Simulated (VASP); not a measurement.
# Fe (P6_3/mmc) in VASP: notebook, part 2 of 2

VASP 6.6.1. The steps go on from the part before.

### 3 Single point, r2SCAN, collinear spin, ferrimagnetic start (11.73 Å³/atom)

This run uses another cell than the first one, of 11.73 Å³/atom.

POSCAR

```
Fe
1.0
    2.5079050008      0.0000000000      0.0000000000
   -1.2539525004      2.1719094409      0.0000000000
    0.0000000000      0.0000000000      8.6138560906
Fe
4
Direct
    1.0000000000      0.0000000000      0.0000000000
    1.0000000000      1.0000000000      0.5000000000
    0.3333333333      0.6666666667      0.2500000000
    0.6666666667      0.3333333333      0.7500000000
```

INCAR.step1

```
ALGO = Normal ; EDIFF = 1E-4
ENCUT = 520 ; GGA = PE
ISMEAR = -1 ; ISPIN = 2
LASPH = T ; LCHARG = F
LMAXMIX = 4 ; LREAL = F
LWAVE = T ; MAGMOM = 2.551 2.551 -2.76 -2.76
NBANDS = 28 ; NELM = 150
PREC = Accurate ; SIGMA = 0.05
```

INCAR.step2

```
ALGO = Normal ; EDIFF = 1E-6
ENCUT = 520 ; ISIF = 2
ISMEAR = -1 ; ISPIN = 2
ISTART = 1 ; LASPH = T
LCHARG = F ; LMAXMIX = 4
LMIXTAU = T ; LORBIT = 11
LREAL = F ; LWAVE = F
MAGMOM = 2.551 2.551 -2.76 -2.76 ; METAGGA = R2SCAN
NBANDS = 28 ; NELM = 150
PREC = Accurate ; SIGMA = 0.05
```

KPOINTS

```
k-points
0
Gamma
  16 16 4
```

Potentials or basis: VASP PAW PBE potentials, release 64 (Fe).

On the command line:

```bash
$ cat potpaw_PBE.64/Fe/POTCAR > POTCAR
$ cp INCAR.step1 INCAR
$ mpirun -np 1 vasp_std > vasp.out
$ cp INCAR.step2 INCAR
$ mpirun -np 1 vasp_std > vasp.out
```

OUTCAR:

```text
EDIFF = 1E-6
   ENCUT = 520
   ISIF = 2
   ISMEAR = -1
   ISPIN = 2
   ISTART = 1
   LASPH = T
   LORBIT = 11
   LREAL = F
   METAGGA = R2SCAN
   NELM = 150
   PREC = Accurate

 ion  position               nearest neighbor table
   1  0.000  0.000  0.000-   3 2.59   4 2.59   3 2.59   4 2.59   4 2.59   3 2.59
   2  0.000  0.000  0.500-   3 2.59   4 2.59   3 2.59   4 2.59   4 2.59   3 2.59
   3  0.333  0.667  0.250-   1 2.59   2 2.59   1 2.59   2 2.59   1 2.59   2 2.59
   4  0.667  0.333  0.750-   1 2.59   2 2.59   1 2.59   2 2.59   1 2.59   2 2.59

  LATTYP: Found a hexagonal cell.
 ALAT       =     2.5079050008
 C/A-ratio  =     3.4346819707

  Lattice vectors:

 A1 = (   2.5079050008,   0.0000000000,   0.0000000000)
 A2 = (  -1.2539525004,   2.1719094409,   0.0000000000)
 A3 = (   0.0000000000,   0.0000000000,   8.6138560906)

Analysis of symmetry for initial positions (statically):
=====================================================================
 Subroutine PRICEL returns:
 Original cell was already a primitive cell.

 Routine SETGRP: Setting up the symmetry group for a
 hexagonal supercell.

 Subroutine GETGRP returns: Found 24 space group operations
 (whereof 12 operations were pure point group operations)
 out of a pool of 24 trial point group operations.

The static configuration has the point symmetry D_3d.
 The point group associated with its full space group is D_6h.

Analysis of symmetry for dynamics (positions and initial velocities):
=====================================================================
 Subroutine PRICEL returns:
 Original cell was already a primitive cell.

 Routine SETGRP: Setting up the symmetry group for a
 hexagonal supercell.

 Subroutine GETGRP returns: Found 24 space group operations
 (whereof 12 operations were pure point group operations)
 out of a pool of 24 trial point group operations.

The dynamic configuration has the point symmetry D_3d.
 The point group associated with its full space group is D_6h.

Analysis of structural, dynamic, and magnetic symmetry:
=====================================================================
 Subroutine PRICEL returns:
 Original cell was already a primitive cell.

 Routine SETGRP: Setting up the symmetry group for a
 hexagonal supercell.

 Subroutine GETGRP returns: Found 24 space group operations
 (whereof 12 operations were pure point group operations)
 out of a pool of 24 trial point group operations.

The overall configuration has the point symmetry D_3d.
 The point group associated with its full space group is D_6h.

 Subroutine INISYM returns: Found 24 space group operations
 (whereof 12 operations are pure point group operations),
 and found     1 'primitive' translations

----------------------------------------------------------------------------------------

                                     Primitive cell

  volume of cell :      46.9192

[... 84 lines left out ...]
   ISTART =      1    job   : 0-new  1-cont  2-samecut
   ICHARG =      0    charge: 1-file 2-atom 10-const
   ISPIN  =      2    spin polarized calculation?
   LNONCOLLINEAR =      F non collinear calculations
   LSORBIT =      F    spin-orbit coupling
   LASPH  =      T    aspherical Exc in radial PAW
   ENCUT  =  520.0 eV  38.22 Ry    6.18 a.u.   4.66  4.66 16.02*2*pi/ulx,y,z
   NELM   =    150;   NELMIN=  2; NELMDL=  0     # of ELM steps
   EDIFF  = 0.1E-05   stopping-criterion for ELM
   LREAL  =      F    real-space projection
   EDIFFG = 0.1E-04   stopping-criterion for IOM
   NSW    =      0    number of steps for IOM
   IBRION =     -1    ionic relax: 0-MD 1-quasi-New 2-CG
   NFREE  =      0    steps in history (QN), initial steepest desc. (CG)
   ISIF   =      2    stress and relaxation
   ISYM   =      2    0-nonsym 1-usesym 2-fastsym
   POTIM  = 0.5000    time-step for ionic-motion
   TEBEG  =    0.0;   TEEND  =   0.0 temperature during run
   PSTRESS=    0.0 pullay stress
   NELECT =      32.0000    total number of electrons
   NUPDOWN=      -1.0000    fix difference up-down
   EMIN   =  10.00;   EMAX   =-10.00  energy-range for DOS
   EFERMI =   0.00;   METHOD = LEGACY
   ISMEAR =    -1;   SIGMA  =   0.05  broadening in eV -4-tet -1-fermi 0-gaus
   EFERMI_NEDOS =   21; number of points for ismear=-14 and -15
   IALGO  =     38    algorithm
   IMIX   =      4    mixing-type and parameters
     AMIX     =   0.40;   BMIX     =  1.00
     AMIX_MAG =   1.60;   BMIX_MAG =  1.00
  volume/ion in A,a.u.               =      11.73        79.16
  Fermi-wavevector in a.u.,A,eV,Ry     =   1.441036  2.723162 28.253632  2.076583
  Thomas-Fermi vector in A             =   2.559713
   LORBIT       =     11    0 simple, 1 ext, 2 COOP (PROOUT), +10 PAW based schemes
   METAGGA = R2SCAN    functional components
   LHFCALC =     F    Hartree Fock is set to
   AEXX    =    0.0000 exact exchange contribution
   IVDW    =     0    specifies the selected vdW correction
   LEPSILON=     F    determine dielectric tensor
   LRPA    =     F    only Hartree local field effects (RPA)
 spin polarized calculation
  energy-cutoff  :      520.00
  volume of cell :       46.92
 maximum number of plane-waves:      1293
 NGX is ok and might be reduce to    20

 number of electron      32.0000000 magnetization      -0.4361315

 Free energy of the ion-electron system (eV)
  ---------------------------------------------------
  ext. energy  EPLUGINS =         0.00000000
  ---------------------------------------------------
  free energy    TOTEN  =       -55.84375981 eV

  energy without entropy =      -55.80038292  energy(sigma->0) =      -55.82207136

 E-fermi :   5.8931     XC(G=0): -14.0603

 val. band max:        5.8929038104   @ k =   0.5000  -0.0000   0.5000
 cond. band min:       5.8940406385   @ k =   0.1250  -0.0000   0.2500
 fundamental gap:      0.0011368281
 Fermi energy:         5.8930691705

 spin component 1

 k-point     1 :       0.0000    0.0000    0.0000
  band No.  band energies     occupation
      1      -3.2882      1.00000
      2      -1.1909      1.00000
      3      -1.1685      1.00000
      4       0.6378      1.00000
      5       2.1566      1.00000
      6       2.9060      1.00000
[... 733 lines left out ...]
     27      17.6114      0.00000
     28      17.8198      0.00000

 [... further k-points ...]

 spin component 2

 k-point     1 :       0.0000    0.0000    0.0000
  band No.  band energies     occupation
      1      -3.3168      1.00000
      2      -1.2936      1.00000
      3      -1.1459      1.00000
      4       0.4608      1.00000
      5       1.9092      1.00000
      6       2.6781      1.00000
[... 733 lines left out ...]
     27      17.3281      0.00000
     28      18.1685      0.00000

 [... further k-points ...]

------------------------ aborting loop because EDIFF is reached ----------------------------------------

  FORCE on cell =-STRESS in cart. coord.  units (eV):
  Direction    XX          YY          ZZ          XY          YZ          ZX
  --------------------------------------------------------------------------------------
  -------------------------------------------------------------------------------------
  Total       -0.1023340     -0.1023340      0.1181433      0.0000000     -0.0000000      0.0000000
  in kB       -3.4944598     -3.4944598      4.0343094      0.0000000     -0.0000000      0.0000000
  external PRESSURE =      -0.9848700 kB  Pullay stress =       0.0000000 kB

 VOLUME and BASIS-vectors are now :
 -----------------------------------------------------------------------------
  energy-cutoff  :      520.00
  volume of cell :       46.92
      direct lattice vectors                 reciprocal lattice vectors
     2.507905001  0.000000000  0.000000000     0.398739187  0.230212177  0.000000000
    -1.253952500  2.171909441  0.000000000     0.000000000  0.460424353  0.000000000
     0.000000000  0.000000000  8.613856091     0.000000000  0.000000000  0.116092025

 POSITION                                       TOTAL-FORCE (eV/Angst)
 -----------------------------------------------------------------------------------
      0.00000      0.00000      0.00000        -0.000000      0.000000      0.000000
      0.00000      0.00000      4.30693        -0.000000      0.000000      0.000000
     -0.00000      1.44794      2.15346         0.000000      0.000000      0.000000
      1.25395      0.72397      6.46039        -0.000000     -0.000000     -0.000000
 -----------------------------------------------------------------------------------
    total drift:                                0.000000     -0.000000      0.000000

  FREE ENERGIE OF THE ION-ELECTRON SYSTEM (eV)
  ---------------------------------------------------
  free  energy   TOTEN  =       -55.8437598068 eV

  energy  without entropy=      -55.8003829185  energy(sigma->0) =      -55.82207136

 total charge

# of ion       s       p       d       tot
------------------------------------------
    1        0.498   0.566   6.155   7.219
    2        0.498   0.566   6.155   7.219
    3        0.497   0.576   6.129   7.201
    4        0.497   0.576   6.129   7.201
--------------------------------------------------
tot          1.990   2.283  24.568  28.841

 magnetization (x)

# of ion       s       p       d       tot
------------------------------------------
    1        0.014   0.014   2.524   2.552
    2        0.014   0.014   2.524   2.552
    3       -0.015  -0.022  -2.725  -2.762
    4       -0.015  -0.022  -2.725  -2.762
--------------------------------------------------
tot         -0.001  -0.016  -0.402  -0.418
```

Run time: 16 min. Hardware: 1 thread of Intel Xeon Platinum 8375C at 2.90GHz (Ice Lake), shared host; peak memory 0.3 GiB.

What came out:

```yaml
Free_energy: -55.8438 eV
Pressure: -0.1 GPa
Net_moment: -0.44 μB per cell
Site_moments: Fe +2.55, -2.76 (each value once) μB
Valence_electrons_inside_the_program's_atomic_spheres: Fe 7.22, 7.20 (each value once)
```

Stress tensor (GPa, compression positive):
```
-0.35  0.00  0.00
 0.00 -0.35  0.00
 0.00  0.00  0.40
```

Levels at points of the mesh, in eV from the Fermi level:
Spin up:
```tsv
k point	band 12	band 13	band 14	band 15	band 16	band 17	band 18	band 19	band 20	band 21
(0.00, 0.00, 0.00)	-2.15	-2.15	-1.90	-1.29	-1.12	0.24	0.24	0.38	0.38	1.89
(0.50, 0.00, 0.00)	-1.12	-0.94	-0.93	0.24	0.52	1.33	1.38	1.60	1.72	2.33
(0.00, 0.00, 0.50)	-2.17	-2.17	-2.17	-1.20	-1.20	0.31	0.31	0.31	0.31	1.96
(0.50, 0.00, 0.50)	-1.44	-0.94	-0.94	0.00	0.00	1.53	1.53	1.54	1.54	2.70
```
Spin down:
| k point | band 12 | band 13 | band 14 | band 15 | band 16 | band 17 | band 18 | band 19 | band 20 | band 21 |
| --- | --- | --- | --- | --- | --- | --- | --- | --- | --- | --- |
| (0.00, 0.00, 0.00) | -2.31 | -2.31 | -2.04 | -1.38 | -1.16 | 0.22 | 0.22 | 0.34 | 0.34 | 1.92 |
| (0.50, 0.00, 0.00) | -1.18 | -1.18 | -1.07 | 0.09 | 0.31 | 1.09 | 1.21 | 1.29 | 1.65 | 2.67 |
| (0.00, 0.00, 0.50) | -2.38 | -2.38 | -2.38 | -1.30 | -1.30 | 0.29 | 0.29 | 0.29 | 0.29 | 1.92 |
| (0.50, 0.00, 0.50) | -1.18 | -1.03 | -1.03 | -0.54 | -0.54 | 1.47 | 1.47 | 1.72 | 1.72 | 2.67 |

Caveat: the PAW data sets were made with another functional, which shifts forces and pressure a little.
